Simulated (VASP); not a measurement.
# CdTe in VASP: notebook, part 2 of 2

VASP 6.6.1. The steps go on from the part before.

**3. Single point, PBE+D3(BJ)**

This run uses another cell than the first one.

INCAR reads:

```
SYSTEM = CdTe
PREC = Accurate
ENCUT = 400
EDIFF = 1E-6
ISMEAR = 0
SIGMA = 0.02
LREAL = .False.
LASPH = .True.
NELM = 120
ALGO = Normal
ISIF = 2
LWAVE = .False.
LCHARG = .False.
LDIPOL = .True.
IDIPOL = 3
DIPOL = 0.5 0.5 0.500
GGA = PE
IVDW = 12
NBANDS = 16
GGA_COMPAT = .False.
NELMDL = -8
```

KPOINTS reads:

```
Automatic mesh
0
Gamma
  9 9 1
  0 0 0
```

POSCAR reads:

```
CdTe
1.0
    4.4190000000      0.0000000000      0.0000000000
   -2.2095000000      3.8269662593      0.0000000000
    0.0000000000      0.0000000000     28.0000000000
Cd Te
1 1
Direct
    0.3333333333      0.6666666667      0.5051071429
    0.6666666667      0.3333333333      0.4948928571
```

Potentials or basis: VASP PAW PBE potentials, release 64 (Cd, Te).

Launch:

```console
$ cat potpaw_PBE.64/Cd/POTCAR potpaw_PBE.64/Te/POTCAR > POTCAR
$ mpirun -np 1 vasp_std > vasp.out
```

Wall time 2.1 min (1 thread of Intel Xeon 8481C, shared host); peak memory 0.44 GiB.

It converged, with:

| Property | Result |
| --- | --- |
| Free energy | -4.2419 eV |
| Largest force | 0.445 eV/Å |
| Band gap on the k mesh | 1.68 eV |
| Dispersion energy per atom | -0.175 eV |

Forces in eV/Å, atoms in the order of the input:
```
Cd   0.000  0.000  0.445
Te   0.000  0.000 -0.445
```

Levels at points of the mesh, in eV from the valence-band top:
| k point | band 7 | band 8 | band 9 | band 10 | band 11 | band 12 |
| --- | --- | --- | --- | --- | --- | --- |
| (0.00, 0.00, 0.00) | -1.84 | 0.00 | 0.00 | 1.68 | 4.18 | 4.91 |

Caveat: spin-orbit coupling is left out, which moves the levels of the heavy elements.

**4. Single point, PBE+D3(BJ)**

INCAR reads:

```
SYSTEM = CdTe
  PREC = Accurate
  ENCUT = 400
  EDIFF = 1E-6
  ISMEAR = 0
  SIGMA = 0.02
  LREAL = .False.
  LASPH = .True.
  NELM = 120
  ALGO = Normal
  ISIF = 2
  LWAVE = .False.
  LCHARG = .False.
  LDIPOL = .True.
  IDIPOL = 3
  DIPOL = 0.5 0.5 0.500
  GGA = PE
  IVDW = 12
  NBANDS = 16
  GGA_COMPAT = .False.
  NELMDL = -8
```

KPOINTS reads:

```
regular mesh
0
Gamma
  9 9 1
  0 0 0
```

POSCAR reads:

```
CdTe
1.0
    4.5990000000      0.0000000000      0.0000000000
   -2.2995000000      3.9828508320      0.0000000000
    0.0000000000      0.0000000000     28.0000000000
Cd Te
1 1
Direct
    0.3333333333      0.6666666667      0.5051071429
    0.6666666667      0.3333333333      0.4948928571
```

Potentials or basis: VASP PAW PBE potentials, release 64 (Cd, Te).

Launch:

```console
$ cat potpaw_PBE.64/Cd/POTCAR potpaw_PBE.64/Te/POTCAR > POTCAR
$ mpirun -np 1 vasp_std > vasp.out
```

OUTCAR:

```text
SYSTEM = CdTe
   PREC = Accurate
   ENCUT = 400
   EDIFF = 1E-6
   ISMEAR = 0
   LREAL = .False.
   LASPH = .True.
   NELM = 120
   ISIF = 2
   GGA = PE
   IVDW = 12
   NELMDL = -8
 IVDW          = 12

 ion  position               nearest neighbor table
   1  0.333  0.667  0.505-   2 2.67   2 2.67   2 2.67
   2  0.667  0.333  0.495-   1 2.67   1 2.67   1 2.67

  LATTYP: Found a hexagonal cell.
 ALAT       =     4.5990000000
 C/A-ratio  =     6.0882800609

  Lattice vectors:

 A1 = (   4.5990000000,   0.0000000000,   0.0000000000)
 A2 = (  -2.2995000000,   3.9828508320,   0.0000000000)
 A3 = (   0.0000000000,   0.0000000000,  28.0000000000)

Analysis of symmetry for initial positions (statically):
=====================================================================
 Subroutine PRICEL returns:
 Original cell was already a primitive cell.

 Routine SETGRP: Setting up the symmetry group for a
 hexagonal supercell.

 Subroutine GETGRP returns: Found  6 space group operations
 (whereof  6 operations were pure point group operations)
 out of a pool of 24 trial point group operations.

The static configuration has the point symmetry C_3v.

[... 156 lines left out ...]
 fundamental gap:      1.3235420441
 Fermi energy:        -4.3553435359

 k-point     1 :       0.0000    0.0000    0.0000
  band No.  band energies     occupation
      1     -15.1564      2.00000
      2     -12.7173      2.00000
      3     -12.7173      2.00000
      4     -12.3287      2.00000
      5     -12.3287      2.00000
      6     -12.0540      2.00000
[... 205 lines left out ...]
      3     -12.4800      2.00000
      4     -12.3835      2.00000
      5     -12.3501      2.00000
      6     -11.7311      2.00000
[... 8 lines left out ...]
     15       3.1189      0.00000
     16       3.4301      0.00000

------------------------ aborting loop because EDIFF is reached ----------------------------------------

 vacuum level on the upper side and lower side of the slab       (xc-potential included)        -0.212         0.202

 Edisp (eV)   -0.31689

 E8    (eV) :    -0.1524

  FORCE on cell =-STRESS in cart. coord.  units (eV):
  Direction    XX          YY          ZZ          XY          YZ          ZX
  --------------------------------------------------------------------------------------
  -------------------------------------------------------------------------------------
  Total       1.88226     1.88226    -0.07536     0.00000     0.00000     0.00000
  in kB       5.87996     5.87996    -0.23543     0.00000     0.00000     0.00000
  external pressure =        3.84 kB  Pullay stress =        0.00 kB

 VOLUME and BASIS-vectors are now :
 -----------------------------------------------------------------------------
  energy-cutoff  :      400.00
  volume of cell :      512.88
      direct lattice vectors                 reciprocal lattice vectors
     4.599000000  0.000000000  0.000000000     0.217438574  0.125538219  0.000000000
    -2.299500000  3.982850832  0.000000000     0.000000000  0.251076438  0.000000000
     0.000000000  0.000000000 28.000000000     0.000000000  0.000000000  0.035714286

 POSITION                                       TOTAL-FORCE (eV/Angst)
 -----------------------------------------------------------------------------------
     -0.00000      2.65523     14.14300         0.000000     -0.000000      0.194862
      2.29950      1.32762     13.85700        -0.000000      0.000000     -0.194862
 -----------------------------------------------------------------------------------
    total drift:                                0.000000     -0.000000     -0.000471

  FREE ENERGIE OF THE ION-ELECTRON SYSTEM (eV)
  ---------------------------------------------------
  free  energy   TOTEN  =        -4.5470790714 eV

  energy  without entropy=       -4.5470790714  energy(sigma->0) =       -4.54707907

 vacuum level on the upper side and lower side of the slab         0.766         1.187
```

It took 86 s on 1 thread of Intel Xeon 8481C, shared host; peak memory 0.43 GiB.

What came out:

* Free energy: -4.5471 eV
* Largest force: 0.195 eV/Å
* Band gap on the k mesh: 1.32 eV
* Dispersion energy per atom: -0.158 eV

Forces on the atoms (eV/Å):
```
Cd   0.000  0.000  0.195
Te   0.000  0.000 -0.195
```

Caveat: spin-orbit coupling is left out, which moves the levels of the heavy elements.

**5. Summary**

```csv
cell,gap on the mesh (eV),largest force (eV/Å)
"a = 4.599, b = 4.599, c = 28.000 Å, angles 90.0, 90.0, 120.0°, 2 atoms, atomic positions A",1.29,0.12
"a = 4.419, b = 4.419, c = 28.000 Å, angles 90.0, 90.0, 120.0°, 2 atoms, atomic positions B",1.68,0.44
"a = 4.599, b = 4.599, c = 28.000 Å, angles 90.0, 90.0, 120.0°, 2 atoms, atomic positions B",1.32,0.19
```

Alike in all rows: task single point; level PBE+D3(BJ); potentials or basis VASP PAW PBE potentials, release 64 (Cd, Te); no spin polarisation; k mesh 9 × 9 × 1; cutoff (eV) 400; smearing gaussian 0.02 eV.

Caveats: spin-orbit coupling is left out, which moves the levels of the heavy elements.

Total energies depend on the potentials used, so only differences within one code and one set of settings carry meaning.
